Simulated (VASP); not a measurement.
# B (P1) in VASP: single point with PBE

Aim: the single point of B with PBE.

Everything below comes from runs of VASP 6.6.1. Logs are shortened: lines on timing, memory, paths and dates and some standing lists are left out, and cuts for length are marked.

**1. The cell of the first run**

The typed cell holds 4 atoms: a = 2.069 Å, b = 2.207 Å, c = 6.932 Å, α = 91.90°, β = 89.18°, γ = 58.04°.

**2. Single point, PBE**

Contents of POSCAR:

```
B
1.0
    0.9685330000      1.8285200000      0.0160430000
   -1.1072870000      1.9086300000     -0.0359590000
    0.1684020000     -0.0372350000      6.9295660000
B
4
Direct
    0.9382170000      0.0352650000      0.0068490000
    0.9189710000      0.0591970000      0.4978210000
    0.4770260000      0.3481380000      0.7467000000
    0.4940690000      0.7007240000      0.2661350000
```

Contents of INCAR.step1:

```
ALGO     = Normal         # electronic algorithm
EDIFF    = 1E-6           # SCF threshold, eV
ENCUT    = 420            # plane-wave cutoff, eV
GGA      = PE             # functional
GGA_COMPAT= F            
ISIF     = 2              # what is computed and relaxed
ISMEAR   = -1             # smearing method
LASPH    = T              # aspherical terms in the spheres
LCHARG   = T              # write CHGCAR
LORBIT   = 11             # projections on sites
LREAL    = F              # projectors in reciprocal space
LWAVE    = F              # write WAVECAR
NBANDS   = 14             # bands
NEDOS    = 2001           # points of the DOS
NELM     = 120            # most SCF steps
PREC     = Accurate       # precision mode
SIGMA    = 0.1            # smearing width, eV
```

Contents of KPOINTS.step1:

```
k-points
0
Gamma
  10 9 3
```

Contents of INCAR.step2:

```
ALGO     = Normal         # electronic algorithm
EDIFF    = 1E-6           # SCF threshold, eV
ENCUT    = 420            # plane-wave cutoff, eV
GGA      = PE             # functional
GGA_COMPAT= F            
ICHARG   = 11             # starting density
ISIF     = 2              # what is computed and relaxed
ISMEAR   = -5             # smearing method
LASPH    = T              # aspherical terms in the spheres
LCHARG   = F              # write CHGCAR
LORBIT   = 11             # projections on sites
LREAL    = F              # projectors in reciprocal space
LWAVE    = F              # write WAVECAR
NEDOS    = 2001           # points of the DOS
NELM     = 120            # most SCF steps
PREC     = Accurate       # precision mode
SIGMA    = 0.1            # smearing width, eV
```

Contents of KPOINTS.step2:

```
k-points
0
Gamma
  15 14 5
```

Potentials or basis: VASP PAW PBE potentials, release 64 (B).

Started as:

```
$ cat potpaw_PBE.64/B/POTCAR > POTCAR
$ cp INCAR.step1 INCAR
$ cp KPOINTS.step1 KPOINTS
$ mpirun -np 1 vasp_std > vasp.out
$ cp INCAR.step2 INCAR
$ cp KPOINTS.step2 KPOINTS
$ mpirun -np 1 vasp_std > vasp.out
```

OUTCAR:

```text
EDIFF = 1E-6
   ENCUT = 420
   GGA = PE
   ICHARG = 11
   ISIF = 2
   ISMEAR = -5
   LASPH = T
   LORBIT = 11
   LREAL = F
   NELM = 120
   PREC = Accurate

 ion  position               nearest neighbor table
   1  0.938  0.035  0.007-   3 2.02   4 2.08   4 2.14
   2  0.919  0.059  0.498-   3 1.87   4 1.87   4 2.06   4 2.16
   3  0.477  0.348  0.747-   2 1.87   1 2.02
   4  0.494  0.701  0.266-   2 1.87   2 2.06   1 2.08   1 2.14   2 2.16

  LATTYP: Found a triclinic cell.
 ALAT       =     2.0692508162
 B/A-ratio  =     1.0042359210
 C/A-ratio  =     3.7878218122
 COS(alpha) =     0.0076414527
 COS(beta)  =     0.4257393508
 COS(gamma) =     0.4336928670

  Lattice vectors:

 A1 = (  -0.9685330000,  -1.8285200000,  -0.0160430000)
 A2 = (  -2.0758200000,   0.0801100000,  -0.0520020000)
 A3 = (  -0.0296480000,  -3.6999150000,  -6.9096500000)

Analysis of symmetry for initial positions (statically):
=====================================================================
 Subroutine PRICEL returns:
 Original cell was already a primitive cell.

 Routine SETGRP: Setting up the symmetry group for a
 triclinic supercell.

 Subroutine GETGRP returns: Found  1 space group operations
 (whereof  1 operations were pure point group operations)
 out of a pool of  2 trial point group operations.

The static configuration has the point symmetry C_1 .

Analysis of symmetry for dynamics (positions and initial velocities):
=====================================================================
 Subroutine PRICEL returns:
 Original cell was already a primitive cell.

 Routine SETGRP: Setting up the symmetry group for a
 triclinic supercell.

 Subroutine GETGRP returns: Found  1 space group operations
 (whereof  1 operations were pure point group operations)
 out of a pool of  2 trial point group operations.

The dynamic configuration has the point symmetry C_1 .

 Subroutine INISYM returns: Found  1 space group operations
 (whereof  1 operations are pure point group operations),
 and found     1 'primitive' translations

----------------------------------------------------------------------------------------

                                     Primitive cell

  volume of cell :      26.8232

  direct lattice vectors                    reciprocal lattice vectors
     0.968533000  1.828520000  0.016043000     0.493029888  0.285833277 -0.010445707
    -1.107287000  1.908630000 -0.035959000    -0.472406276  0.250112291  0.012824337
     0.168402000 -0.037235000  6.929566000    -0.003592856  0.000636139  0.144399913

  length of vectors
     2.069250816  2.206863391  6.931711955     0.569989689  0.534685245  0.144446005

  position of ions in fractional coordinates (direct lattice)
     0.938217000  0.035265000  0.006849000
     0.918971000  0.059197000  0.497821000
     0.477026000  0.348138000  0.746700000
     0.494069000  0.700724000  0.266135000

  ion indices of the primitive-cell ions
   primitive index   ion index
                 1           1
                 2           2
                 3           3
                 4           4

----------------------------------------------------------------------------------------

 KPOINTS: k-points

Automatic generation of k-mesh.
 Grid dimensions read from file:
 generate k-points for:   15   14    5

 Generating k-lattice:

  Cartesian coordinates                     Fractional coordinates (reciprocal lattice)
     0.032868659  0.019055552 -0.000696380     0.066666667 -0.000000000  0.000000000
    -0.033743305  0.017865164  0.000916024     0.000000000  0.071428571  0.000000000
    -0.000718571  0.000127228  0.028879983    -0.000000000  0.000000000  0.200000000

  Length of vectors
     0.037999313  0.038191803  0.028889201

  Shift w.r.t. Gamma in fractional coordinates (k-lattice)
     0.000000000  0.000000000  0.000000000

 TETIRR: Found   3148 inequivalent tetrahedra from     6300

 Subroutine IBZKPT returns following result:
 ===========================================

 Found    526 irreducible k-points:

 Following reciprocal coordinates:
            Coordinates               Weight
  0.000000  0.000000  0.000000      1.000000
  0.066667 -0.000000  0.000000      2.000000
  0.133333  0.000000  0.000000      2.000000
  0.200000  0.000000  0.000000      2.000000
  0.266667  0.000000  0.000000      2.000000
  0.333333 -0.000000  0.000000      2.000000
[... 16 lines left out ...]
 -0.066667  0.071429 -0.000000      2.000000
  0.000000  0.142857 -0.000000      2.000000
 [... further k-points ...]
   k-points           NKPTS =    526   k-points in BZ     NKDIM =    526   number of bands    NBANDS=     10
   number of dos      NEDOS =   2001   number of ions     NIONS =      4
   total plane-waves  NPLWV =  10752
   dimension x,y,z NGX =    14 NGY =   16 NGZ =   48
   dimension x,y,z NGXF=    28 NGYF=   32 NGZF=   96
   ions per type =               4
   NGX,Y,Z   is equivalent  to a cutoff of  11.25, 12.05, 11.51 a.u.
   NGXF,Y,Z  is equivalent  to a cutoff of  22.50, 24.11, 23.02 a.u.
 SYSTEM =  unknown system
   PREC   = accura    normal or accurate (medium, high low for compatibility)
   ISTART =      0    job   : 0-new  1-cont  2-samecut
   ICHARG =     11    charge: 1-file 2-atom 10-const
   ISPIN  =      1    spin polarized calculation?
   LNONCOLLINEAR =      F non collinear calculations
   LSORBIT =      F    spin-orbit coupling
   LASPH  =      T    aspherical Exc in radial PAW
   ENCUT  =  420.0 eV  30.87 Ry    5.56 a.u.   3.46  3.69 11.58*2*pi/ulx,y,z
   NELM   =    120;   NELMIN=  2; NELMDL=  0     # of ELM steps
   EDIFF  = 0.1E-05   stopping-criterion for ELM
   LREAL  =      F    real-space projection
   EDIFFG = 0.1E-04   stopping-criterion for IOM
   NSW    =      0    number of steps for IOM
   IBRION =     -1    ionic relax: 0-MD 1-quasi-New 2-CG
   NFREE  =      0    steps in history (QN), initial steepest desc. (CG)
   ISIF   =      2    stress and relaxation
   ISYM   =      2    0-nonsym 1-usesym 2-fastsym
   POTIM  = 0.5000    time-step for ionic-motion
   TEBEG  =    0.0;   TEEND  =   0.0 temperature during run
   PSTRESS=    0.0 pullay stress
   NELECT =      12.0000    total number of electrons
   NUPDOWN=      -1.0000    fix difference up-down
   EMIN   =  10.00;   EMAX   =-10.00  energy-range for DOS
   EFERMI =   0.00;   METHOD = LEGACY
   ISMEAR =    -5;   SIGMA  =   0.10  broadening in eV -4-tet -1-fermi 0-gaus
   EFERMI_NEDOS =   21; number of points for ismear=-14 and -15
   IALGO  =     38    algorithm
   IMIX   =      4    mixing-type and parameters
     AMIX     =   0.40;   BMIX     =  1.00
     AMIX_MAG =   1.60;   BMIX_MAG =  1.00
  volume/ion in A,a.u.               =       6.71        45.25
  Fermi-wavevector in a.u.,A,eV,Ry     =   1.252079  2.366086 21.329877  1.567702
  Thomas-Fermi vector in A             =   2.385996
   LORBIT       =     11    0 simple, 1 ext, 2 COOP (PROOUT), +10 PAW based schemes
   GGA     = PE    functional components
   LHFCALC =     F    Hartree Fock is set to
   AEXX    =    0.0000 exact exchange contribution
   IVDW    =     0    specifies the selected vdW correction
   LEPSILON=     F    determine dielectric tensor
   LRPA    =     F    only Hartree local field effects (RPA)
 non-spin polarized calculation
 Fermi weights with tetrahedron method with Bloechl corrections
  energy-cutoff  :      420.00
  volume of cell :       26.82
 maximum number of plane-waves:       541
 NGX is ok and might be reduce to    14

 number of electron      12.0000000 magnetization

 Free energy of the ion-electron system (eV)
  ---------------------------------------------------
  ext. energy  EPLUGINS =         0.00000000
  ---------------------------------------------------
  free energy    TOTEN  =       -21.03847464 eV

  energy without entropy =      -21.03847464  energy(sigma->0) =      -21.03847464

 E-fermi :   8.7288     XC(G=0): -12.4608

 val. band max:        8.9752852840   @ k =  -0.2000   0.1429   0.4000
 cond. band min:       8.4884045733   @ k =  -0.4667  -0.0714   0.2000
 fundamental gap:     -0.4868807107
 Fermi energy:         8.7287919242

 k-point     1 :       0.0000    0.0000    0.0000
  band No.  band energies     occupation
      1      -8.7830      2.00000
      2      -6.2637      2.00000
      3      -5.9921      2.00000
      4       0.0069      2.00000
      5       3.3964      2.00000
      6      13.7749      0.00000
      7      14.3463      0.00000
      8      20.1167      0.00000
      9      20.6371      0.00000
     10      21.1194      0.00000

 k-point     2 :       0.0667   -0.0000    0.0000
  band No.  band energies     occupation
      1      -8.6082      2.00000
      2      -6.0961      2.00000
      3      -5.8099      2.00000
      4       0.2060      2.00000
      5       3.5157      2.00000
      6      13.8640      0.00000
      7      14.4663      0.00000
      8      19.2323      0.00000
      9      20.0541      0.00000
     10      20.7174      0.00000

 k-point     3 :       0.1333    0.0000    0.0000
  band No.  band energies     occupation
      1      -8.0843      2.00000
      2      -5.5925      2.00000
      3      -5.2668      2.00000
      4       0.8014      2.00000
      5       3.8669      2.00000
      6      14.1284      0.00000
      7      14.7896      0.00000
      8      17.6696      0.00000
      9      18.7261      0.00000
     10      19.4448      0.00000
[... 248 lines left out ...]
 k-point    23 :      -0.0667    0.0714   -0.0000
  band No.  band energies     occupation
      1      -8.2453      2.00000
      2      -5.7618      2.00000
      3      -5.4189      2.00000
      4       0.6134      2.00000
      5       3.7687      2.00000
      6      14.0030      0.00000
      7      14.7203      0.00000
      8      17.3461      0.00000
      9      18.6432      0.00000
     10      19.6903      0.00000

 k-point    24 :       0.0000    0.1429   -0.0000
  band No.  band energies     occupation
      1      -8.0723      2.00000
      2      -5.5987      2.00000
      3      -5.2366      2.00000
      4       0.7879      2.00000
      5       3.8960      2.00000
      6      13.9343      0.00000
      7      14.5767      0.00000
      8      16.3653      0.00000
      9      17.6272      0.00000
     10      18.9361      0.00000

 [... further k-points ...]

------------------------ aborting loop because EDIFF is reached ----------------------------------------

  FORCE on cell =-STRESS in cart. coord.  units (eV):
  Direction    XX          YY          ZZ          XY          YZ          ZX
  --------------------------------------------------------------------------------------
  -------------------------------------------------------------------------------------
  Total       -7.1189206     -0.7609004     -1.7054854     -1.8312157     -0.8674330      1.0928019
  in kB     -425.2204698    -45.4493667   -101.8704018   -109.3804057    -51.8126681     65.2741872
  external PRESSURE =    -190.8467461 kB  Pullay stress =       0.0000000 kB

 VOLUME and BASIS-vectors are now :
 -----------------------------------------------------------------------------
  energy-cutoff  :      420.00
  volume of cell :       26.82
      direct lattice vectors                 reciprocal lattice vectors
     0.968533000  1.828520000  0.016043000     0.493029888  0.285833277 -0.010445707
    -1.107287000  1.908630000 -0.035959000    -0.472406276  0.250112291  0.012824337
     0.168402000 -0.037235000  6.929566000    -0.003592856  0.000636139  0.144399913

 POSITION                                       TOTAL-FORCE (eV/Angst)
 -----------------------------------------------------------------------------------
      0.87080      1.78260      0.06124        -0.006110      0.102791     -0.039523
      0.90834      1.77481      3.46230        -0.151121     -0.024321     -0.022890
      0.20227      1.50891      5.16944         0.590311      0.035756     -0.025176
     -0.25256      2.23093      1.82693        -0.433080     -0.114225      0.087589
 -----------------------------------------------------------------------------------
    total drift:                               -0.000481     -0.000576      0.000246

  FREE ENERGIE OF THE ION-ELECTRON SYSTEM (eV)
  ---------------------------------------------------
  free  energy   TOTEN  =       -21.0384746357 eV

  energy  without entropy=      -21.0384746357  energy(sigma->0) =      -21.03847464

 total charge

# of ion       s       p       d       tot
------------------------------------------
    1        0.663   0.968   0.000   1.631
    2        0.676   1.053   0.000   1.729
    3        0.659   1.024   0.000   1.683
    4        0.651   1.043   0.000   1.694
--------------------------------------------------
tot          2.649   4.088   0.000   6.737
```

Run time: 58 s. Hardware: 1 thread of Intel Xeon (Emerald Rapids), shared host; peak memory 0.2 GiB.

What came out:

| Quantity | Value |
| --- | --- |
| Valence electrons inside the program's atomic spheres | B 1.63, 1.73, 1.68, 1.69 |
